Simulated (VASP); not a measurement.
A run of VASP 6.6.1 is set up as follows.

File INCAR:

```
PREC = Accurate
ENCUT = 500
EDIFF = 1E-6
ISMEAR = 0
SIGMA = 0.2
LREAL = F
LASPH = T
NELM = 120
ALGO = Normal
ISIF = 2
LWAVE = F
LCHARG = F
GGA = PE
NBANDS = 30
GGA_COMPAT = F
```

The input KPOINTS:

```
Automatic mesh
0
Gamma
  5 5 5
```

File POSCAR:

```
KIr4
1.0
   -2.1204661246      2.1204661246      5.3343496513
    2.1204661246     -2.1204661246      5.3343496513
    2.1204661246      2.1204661246     -5.3343496513
K Ir
1 4
Direct
    0.0000000000      0.0000000000      0.0000000000
    0.2500000000      0.7500000000      0.5000000000
    0.7500000000      0.2500000000      0.5000000000
    0.3884504129      0.3884504129      0.0000000000
    0.6115495871      0.6115495871      0.0000000000
```

Potentials or basis: VASP PAW PBE potentials, release 64 (K_sv, Ir).

The run is started by

```bash
$ cat potpaw_PBE.64/K_sv/POTCAR potpaw_PBE.64/Ir/POTCAR > POTCAR
$ mpirun -np 1 vasp_std > vasp.out
```

(1) Estimate the pressure.

(2) Estimate the largest force.

(3) What does it give for the band gap on the k mesh?

Results:

(1) 0.3 GPa.

(2) 0.046 eV/Å.

(3) zero (an odd number of electrons rules out a gap without spin polarisation).

Caveat: spin-orbit coupling is left out, which moves the levels of the heavy elements.

The PBE single point behind this (5 atoms in its input) took 1.8 min of wall time on one MPI rank of Intel Xeon 8481C. The host was shared with other jobs.
